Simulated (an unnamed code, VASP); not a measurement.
CaO in VASP and in the unnamed code

File POSCAR:

```
CaO
1.0
    0.0000000000      2.4255986946      2.4255986946
    2.4255986946      0.0000000000      2.4255986946
    2.4255986946      2.4255986946      0.0000000000
Ca O
1 1
Direct
    0.0000000000      0.0000000000      0.0000000000
    0.5000000000      0.5000000000      0.5000000000
```

The input INCAR.step1:

```
SYSTEM = CaO
PREC     = Accurate       ! precision mode
ENCUT    = 520            ! plane-wave cutoff, eV
EDIFF    = 1E-5           ! SCF threshold, eV
ISMEAR   = 0              ! smearing method
SIGMA    = 0.01           ! smearing width, eV
LREAL    = .FALSE.        ! projectors in reciprocal space
LASPH    = .TRUE.         ! aspherical terms in the spheres
NELM     = 60             ! most SCF steps
ALGO     = Normal         ! electronic algorithm
ISIF     = 2              ! what is computed and relaxed
LWAVE    = .TRUE.         ! write WAVECAR
LCHARG   = .FALSE.        ! write CHGCAR
GGA      = PE             ! functional
NBANDS   = 15             ! bands
```

File INCAR.step2:

```
SYSTEM = CaO
PREC     = Accurate       ! precision mode
ENCUT    = 520            ! plane-wave cutoff, eV
EDIFF    = 1E-6           ! SCF threshold, eV
ISMEAR   = 0              ! smearing method
SIGMA    = 0.01           ! smearing width, eV
LREAL    = .FALSE.        ! projectors in reciprocal space
LASPH    = .TRUE.         ! aspherical terms in the spheres
NELM     = 60             ! most SCF steps
ALGO     = Normal         ! electronic algorithm
ISIF     = 2              ! what is computed and relaxed
LWAVE    = .FALSE.        ! write WAVECAR
LCHARG   = .FALSE.        ! write CHGCAR
GGA      = PE             ! functional
LHFCALC  = .TRUE.         ! exact exchange
HFSCREEN = 0.2079         ! screening, 1/A
PRECFOCK = Normal       
ISTART   = 1            
NBANDS   = 15             ! bands
```

KPOINTS

```
regular mesh
0
G
  6 6 6
  0 0 0
```

Input for the unnamed code:

```yaml
crystal:
  lattice:
    - [0.0, 2.4255986946, 2.4255986946]
    - [2.4255986946, 0.0, 2.4255986946]
    - [2.4255986946, 2.4255986946, 0.0]
  atoms:
    - { symbol: Ca, position: [0.0, 0.0, 0.0] }
    - { symbol: O, position: [0.5, 0.5, 0.5] }
kpoints:
  mp_grid: { grid: [6, 6, 6] }
  band_path:
    path:
      - [0.0, 0.0, 0.0]
      - [0.5, 0.0, 0.5]
      - [0.625, 0.25, 0.625]
      - [0.375, 0.375, 0.75]
      - [0.5, 0.5, 0.5]
      - [0.5, 0.25, 0.75]
      - [0.0, 0.5, 0.5]
    npoints: 1
hamiltonian:
  xc: hse06
scf:
  occupations: { method: fixed }
  n_extra_bands: 4
output:
  forces: true
  stress: true
  eigenvalues: true
```

Change from the starting cell: hydrostatic strain +1.2%.

Alike in both runs: task single point; functional HSE06; k mesh 6 × 6 × 6; no spin polarisation.

|  | VASP | unnamed code |
| --- | --- | --- |
| version | VASP 6.6.1 | unnamed code |
| potentials or method | VASP PAW PBE potentials, release 64 (Ca_sv, O) | plane waves, PAW |
| plane-wave cutoff (eV) | 520 | 420 |
| occupations | gaussian, width 0.01 eV | fixed |
| valence electrons in the cell | 16 | 16 |

|  | VASP | unnamed code | unnamed code less VASP |
| --- | --- | --- | --- |
| gap on the k mesh at the Fermi level (eV) | 5.29 | 5.31 | +0.015 |
| pressure (GPa) | -2.9 | -3.5 | -0.64 |

The unnamed code's warnings: stress exchange threshold loose, stress scf threshold loose.

How long it took:

|  | VASP | unnamed code |
| --- | --- | --- |
| wall time | not given | 8.3 s |
| run on | 1 core | 4 threads |
| processor | Intel Xeon Platinum 8488C (Sapphire Rapids) | Arm Neoverse V2 |
| launch command | `mpirun -np 1 vasp_std > vasp.out` | `dft run input.yaml --threads 4 --pin off --max-ram 5529MiB --backend cpu --events-out ev --progress --plain --runs-dir out` |

Each run was timed once on a shared host, so it is rough. A run may also have computed things that aren't shown. The unnamed code was a development build. These times show the scale of the cost.
